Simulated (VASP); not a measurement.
# Mo (P6_3/mmc) in VASP: single point with HSE06

Aim: the single point of Mo with HSE06.

Program: VASP 6.6.1. These are calculated values, not measurements. Logs are shortened: lines on timing, memory, paths and dates and some standing lists are left out, and cuts for length are marked.

## 1. The cell of the first run

It takes space group P6_3/mmc (No. 194, hexagonal). Conventional cell: a = 2.760 Å, b = 2.760 Å, c = 4.886 Å, α = 90.00°, β = 90.00°, γ = 120.00°. Within 3.6 Å of Mo (site symmetry -6m2) lie 12 Mo at 2.76 to 2.92 Å.

This isn't the form of Mo at room conditions, which is bcc.

## 2. Single point, HSE06

Contents of POSCAR:

```
Mo
1.0
    2.7597763899      0.0000000000      0.0000000000
   -1.3798881949      2.3900364624      0.0000000000
    0.0000000000      0.0000000000      4.8864518802
Mo
2
Direct
    0.3333333333      0.6666666667      0.2500000000
    0.6666666667      0.3333333333      0.7500000000
```

Contents of INCAR.step1:

```
SYSTEM = Mo
PREC     = Accurate       ! precision mode
ENCUT    = 520            ! plane-wave cutoff, eV
EDIFF    = 1E-5           ! SCF threshold, eV
ISMEAR   = -1             ! smearing method
SIGMA    = 0.1            ! smearing width, eV
LREAL    = .False.        ! projectors in reciprocal space
LASPH    = .True.         ! aspherical terms in the spheres
NELM     = 100            ! most SCF steps
ALGO     = Normal         ! electronic algorithm
ISIF     = 2              ! what is computed and relaxed
LWAVE    = .True.         ! write WAVECAR
LCHARG   = .False.        ! write CHGCAR
GGA      = PE             ! functional
NBANDS   = 21             ! bands
KPAR     = 2
```

Contents of INCAR.step2:

```
SYSTEM = Mo
PREC     = Accurate       ! precision mode
ENCUT    = 520            ! plane-wave cutoff, eV
EDIFF    = 1E-6           ! SCF threshold, eV
ISMEAR   = -1             ! smearing method
SIGMA    = 0.1            ! smearing width, eV
LREAL    = .False.        ! projectors in reciprocal space
LASPH    = .True.         ! aspherical terms in the spheres
NELM     = 100            ! most SCF steps
ALGO     = Normal         ! electronic algorithm
ISIF     = 2              ! what is computed and relaxed
LWAVE    = .False.        ! write WAVECAR
LCHARG   = .False.        ! write CHGCAR
GGA      = PE             ! functional
LHFCALC  = .True.         ! exact exchange
HFSCREEN = 0.2079         ! screening, 1/A
PRECFOCK = Normal       
ISTART   = 1            
NBANDS   = 21             ! bands
KPAR     = 2
```

Contents of KPOINTS:

```
Automatic mesh
0
Gamma
  7 7 4
  0 0 0
```

Potentials or basis: VASP PAW PBE potentials, release 64 (Mo_sv).

Launch:

```sh
cat potpaw_PBE.64/Mo_sv/POTCAR > POTCAR
cp INCAR.step1 INCAR
mpirun -np 2 vasp_std > vasp.out
cp INCAR.step2 INCAR
mpirun -np 2 vasp_std > vasp.out
```

OUTCAR:

```text
SYSTEM = Mo
   PREC = Accurate
   ENCUT = 520
   EDIFF = 1E-6
   ISMEAR = -1
   LREAL = .False.
   LASPH = .True.
   NELM = 100
   ISIF = 2
   GGA = PE
   LHFCALC = .True.
   HFSCREEN = 0.2079
   PRECFOCK = Normal
   ISTART = 1

 ion  position               nearest neighbor table
   1  0.333  0.667  0.250-   2 2.92   2 2.92   2 2.92   2 2.92   2 2.92   2 2.92
   2  0.667  0.333  0.750-   1 2.92   1 2.92   1 2.92   1 2.92   1 2.92   1 2.92

  LATTYP: Found a hexagonal cell.
 ALAT       =     2.7597763899
 C/A-ratio  =     1.7705970303

  Lattice vectors:

 A1 = (   2.7597763899,   0.0000000000,   0.0000000000)
 A2 = (  -1.3798881949,   2.3900364624,   0.0000000000)
 A3 = (   0.0000000000,   0.0000000000,   4.8864518802)

Analysis of symmetry for initial positions (statically):
=====================================================================
 Subroutine PRICEL returns:
 Original cell was already a primitive cell.

 Routine SETGRP: Setting up the symmetry group for a
 hexagonal supercell.

 Subroutine GETGRP returns: Found 24 space group operations
 (whereof 12 operations were pure point group operations)
 out of a pool of 24 trial point group operations.

The static configuration has the point symmetry D_3d.
 The point group associated with its full space group is D_6h.

Analysis of symmetry for dynamics (positions and initial velocities):
=====================================================================
 Subroutine PRICEL returns:
 Original cell was already a primitive cell.

 Routine SETGRP: Setting up the symmetry group for a
 hexagonal supercell.

 Subroutine GETGRP returns: Found 24 space group operations
 (whereof 12 operations were pure point group operations)
 out of a pool of 24 trial point group operations.

The dynamic configuration has the point symmetry D_3d.
 The point group associated with its full space group is D_6h.

 Subroutine INISYM returns: Found 24 space group operations
 (whereof 12 operations are pure point group operations),
 and found     1 'primitive' translations

----------------------------------------------------------------------------------------

                                     Primitive cell

  volume of cell :      32.2309

  direct lattice vectors                    reciprocal lattice vectors
     2.759776390  0.000000000  0.000000000     0.362348197  0.209201829  0.000000000
    -1.379888195  2.390036462  0.000000000     0.000000000  0.418403659  0.000000000
     0.000000000  0.000000000  4.886451880     0.000000000  0.000000000  0.204647467

  length of vectors
     2.759776390  2.759776390  4.886451880     0.418403659  0.418403659  0.204647467

  position of ions in fractional coordinates (direct lattice)
     0.333333333  0.666666667  0.250000000
     0.666666667  0.333333333  0.750000000

  ion indices of the primitive-cell ions
   primitive index   ion index
                 1           1
                 2           2

----------------------------------------------------------------------------------------

 KPOINTS: Automatic mesh

Automatic generation of k-mesh.
 Grid dimensions read from file:
 generate k-points for:    7    7    4

 Generating k-lattice:

  Cartesian coordinates                     Fractional coordinates (reciprocal lattice)
     0.051764028  0.029885976  0.000000000     0.142857143  0.000000000  0.000000000
     0.000000000  0.059771951  0.000000000     0.000000000  0.142857143  0.000000000
     0.000000000  0.000000000  0.051161867     0.000000000  0.000000000  0.250000000

  Length of vectors
     0.059771951  0.059771951  0.051161867

  Shift w.r.t. Gamma in fractional coordinates (k-lattice)
     0.000000000  0.000000000  0.000000000

 Subroutine IBZKPT returns following result:
 ===========================================

 Found     24 irreducible k-points:

 Following reciprocal coordinates:
            Coordinates               Weight
  0.000000  0.000000  0.000000      1.000000
  0.142857  0.000000  0.000000      6.000000
  0.285714  0.000000  0.000000      6.000000
  0.428571 -0.000000  0.000000      6.000000
  0.142857  0.142857  0.000000      6.000000
  0.285714  0.142857  0.000000     12.000000
[... 16 lines left out ...]
  0.428571  0.142857  0.500000      6.000000
  0.285714  0.285714  0.500000      6.000000
   k-points           NKPTS =     24   k-points in BZ     NKDIM =    196   number of bands    NBANDS=     21
   number of dos      NEDOS =    301   number of ions     NIONS =      2
   total plane-waves  NPLWV =  20736
   dimension x,y,z NGX =    24 NGY =   24 NGZ =   36
   dimension x,y,z NGXF=    48 NGYF=   48 NGZF=   72
   ions per type =               2
   NGX,Y,Z   is equivalent  to a cutoff of  14.46, 14.46, 12.25 a.u.
   NGXF,Y,Z  is equivalent  to a cutoff of  28.91, 28.91, 24.50 a.u.
 SYSTEM =  Mo
   PREC   = accura    normal or accurate (medium, high low for compatibility)
   ISTART =      1    job   : 0-new  1-cont  2-samecut
   ICHARG =      0    charge: 1-file 2-atom 10-const
   ISPIN  =      1    spin polarized calculation?
   LNONCOLLINEAR =      F non collinear calculations
   LSORBIT =      F    spin-orbit coupling
   LASPH  =      T    aspherical Exc in radial PAW
   ENCUT  =  520.0 eV  38.22 Ry    6.18 a.u.   5.13  5.13  9.09*2*pi/ulx,y,z
   NELM   =    100;   NELMIN=  2; NELMDL=  0     # of ELM steps
   EDIFF  = 0.1E-05   stopping-criterion for ELM
   LREAL  =      F    real-space projection
   EDIFFG = 0.1E-04   stopping-criterion for IOM
   NSW    =      0    number of steps for IOM
   IBRION =     -1    ionic relax: 0-MD 1-quasi-New 2-CG
   NFREE  =      0    steps in history (QN), initial steepest desc. (CG)
   ISIF   =      2    stress and relaxation
   ISYM   =      3    0-nonsym 1-usesym 2-fastsym
   POTIM  = 0.5000    time-step for ionic-motion
   TEBEG  =    0.0;   TEEND  =   0.0 temperature during run
   PSTRESS=    0.0 pullay stress
   NELECT =      28.0000    total number of electrons
   NUPDOWN=      -1.0000    fix difference up-down
   EMIN   =  10.00;   EMAX   =-10.00  energy-range for DOS
   EFERMI =   0.00;   METHOD = LEGACY
   ISMEAR =    -1;   SIGMA  =   0.10  broadening in eV -4-tet -1-fermi 0-gaus
   EFERMI_NEDOS =   21; number of points for ismear=-14 and -15
   IALGO  =     38    algorithm
   IMIX   =      1    mixing-type and parameters
     AMIX     =   0.40;   BMIX     =  1.00
     AMIX_MAG =   1.60;   BMIX_MAG =  1.00
  volume/ion in A,a.u.               =      16.12       108.75
  Fermi-wavevector in a.u.,A,eV,Ry     =   1.562081  2.951905 33.199527  2.440096
  Thomas-Fermi vector in A             =   2.665052
   LORBIT       =      0    0 simple, 1 ext, 2 COOP (PROOUT), +10 PAW based schemes
   GGA     = PE    functional components
   LHFCALC =     T    Hartree Fock is set to
   PRECFOCK=normal    Normal, Fast or Accurate (Low or Medium for compatibility)
   ENCUT4O =  -1.0   cutoff for four orbital integrals eV
   NKREDX  =     1    reduce k-point grid by
   NKREDY  =     1    reduce k-point grid by
   NKREDZ  =     1    reduce k-point grid by
   AEXX    =    0.2500 exact exchange contribution
   HFSCREEN=    0.2079 screening length (either q_TF or 0.3 A-1)
   HFSCREENC=   0.2079 screening length for correlation (either q_TF or 0.3 A-1)
   ENCUTFOCK=  -1.0 apply spherical cutoff to Coloumb kernel
   IVDW    =     0    specifies the selected vdW correction
   LEPSILON=     F    determine dielectric tensor
   LRPA    =     F    only Hartree local field effects (RPA)
 non-spin polarized calculation
  energy-cutoff  :      520.00
  volume of cell :       32.23
 maximum number of plane-waves:       880
 NGX is ok and might be reduce to    24

 number of electron      27.9999995 magnetization

 Free energy of the ion-electron system (eV)
  ---------------------------------------------------
  ext. energy  EPLUGINS =         0.00000000
  ---------------------------------------------------
  free energy    TOTEN  =       -24.59888718 eV

  energy without entropy =      -24.53270813  energy(sigma->0) =      -24.56579765

 E-fermi :  11.6660     XC(G=0): -10.7742

 val. band max:       11.6513445450   @ k =   0.4286  -0.0000   0.0000
 cond. band min:      11.6800978526   @ k =   0.2857   0.1429   0.0000
 fundamental gap:      0.0287533076
 Fermi energy:        11.6660199979

 k-point     1 :       0.0000    0.0000    0.0000
  band No.  band energies     occupation
      1     -53.3804      2.00000
      2     -53.2013      2.00000
      3     -26.5828      2.00000
      4     -25.3592      2.00000
      5     -25.2005      2.00000
      6     -25.2005      2.00000
[... 13 lines left out ...]
     20      15.8187      0.00000
     21      22.2667      0.00000

 k-point     2 :       0.1429    0.0000    0.0000
  band No.  band energies     occupation
      1     -53.3312      2.00000
      2     -53.1674      2.00000
      3     -26.4858      2.00000
      4     -25.4812      2.00000
      5     -25.3733      2.00000
      6     -25.3697      2.00000
[... 13 lines left out ...]
     20      17.8600      0.00000
     21      22.1092      0.00000

 k-point     3 :       0.2857    0.0000    0.0000
  band No.  band energies     occupation
      1     -53.2155      2.00000
      2     -53.0940      2.00000
      3     -26.2415      2.00000
      4     -26.0976      2.00000
      5     -25.9611      2.00000
      6     -25.4301      2.00000
[... 13 lines left out ...]
     20      20.8518      0.00000
     21      21.6397      0.00000
[... 457 lines left out ...]
 k-point    23 :       0.4286    0.1429    0.5000
  band No.  band energies     occupation
      1     -53.0563      2.00000
      2     -53.0563      2.00000
      3     -26.5633      2.00000
      4     -26.5633      2.00000
      5     -25.7364      2.00000
      6     -25.7364      2.00000
[... 13 lines left out ...]
     20      19.2104      0.00000
     21      24.1469      0.00000

 k-point    24 :       0.2857    0.2857    0.5000
  band No.  band energies     occupation
      1     -53.0467      2.00000
      2     -53.0467      2.00000
      3     -26.3842      2.00000
      4     -26.3842      2.00000
      5     -25.9815      2.00000
      6     -25.9815      2.00000
[... 13 lines left out ...]
     20      20.7018      0.00000
     21      24.7232      0.00000

------------------------ aborting loop because EDIFF is reached ----------------------------------------

  FORCE on cell =-STRESS in cart. coord.  units (eV):
  Direction    XX          YY          ZZ          XY          YZ          ZX
  --------------------------------------------------------------------------------------
  -------------------------------------------------------------------------------------
  Total       -1.8168250     -1.8168250      0.7331426     -0.0000000     -0.0000000      0.0000000
  in kB      -90.3132822    -90.3132822     36.4440803     -0.0000000     -0.0000000      0.0000000
  external PRESSURE =     -48.0608280 kB  Pullay stress =       0.0000000 kB

 VOLUME and BASIS-vectors are now :
 -----------------------------------------------------------------------------
  energy-cutoff  :      520.00
  volume of cell :       32.23
      direct lattice vectors                 reciprocal lattice vectors
     2.759776390  0.000000000  0.000000000     0.362348197  0.209201829  0.000000000
    -1.379888195  2.390036462  0.000000000     0.000000000  0.418403659  0.000000000
     0.000000000  0.000000000  4.886451880     0.000000000  0.000000000  0.204647467

 POSITION                                       TOTAL-FORCE (eV/Angst)
 -----------------------------------------------------------------------------------
     -0.00000      1.59336      1.22161         0.000000     -0.000000      0.000000
      1.37989      0.79668      3.66484        -0.000000      0.000000      0.000000
 -----------------------------------------------------------------------------------
    total drift:                                0.000000      0.000000     -0.000000

  FREE ENERGIE OF THE ION-ELECTRON SYSTEM (eV)
  ---------------------------------------------------
  free  energy   TOTEN  =       -24.5988871846 eV

  energy  without entropy=      -24.5327081251  energy(sigma->0) =      -24.56579765
```

Run time: 46 min. Hardware: 2 MPI ranks of Intel Xeon Platinum 8259CL at 2.50GHz (Skylake/Cascade Lake), shared host; peak memory 0.26 GiB.

Results:

| Property | Result |
| --- | --- |
| Free energy | -24.5989 eV |
| Pressure | -4.8 GPa |
| Band gap on the k mesh | zero (bands 14 and 15 overlap by 2.14 eV) |

Stress tensor (GPa, compression positive):
```
-9.03  0.00  0.00
 0.00 -9.03  0.00
 0.00  0.00  3.64
```

Levels at points of the mesh, in eV from the Fermi level:
| k point | band 12 | band 13 | band 14 | band 15 | band 16 | band 17 |
| --- | --- | --- | --- | --- | --- | --- |
| (0.00, 0.00, 0.00) | -0.72 | -0.72 | -0.13 | -0.13 | 0.32 | 2.09 |
| (0.00, 0.00, 0.50) | -2.41 | -0.65 | -0.65 | -0.65 | -0.65 | 3.46 |

Caveat: the k points lie up to 0.38 Å⁻¹ apart, too coarse for converged energies and pressures of a metal; the PAW data sets were made with another functional, which shifts forces and pressure a little.

The gap in the log of VASP goes by the Fermi energy; the results here count the filled bands.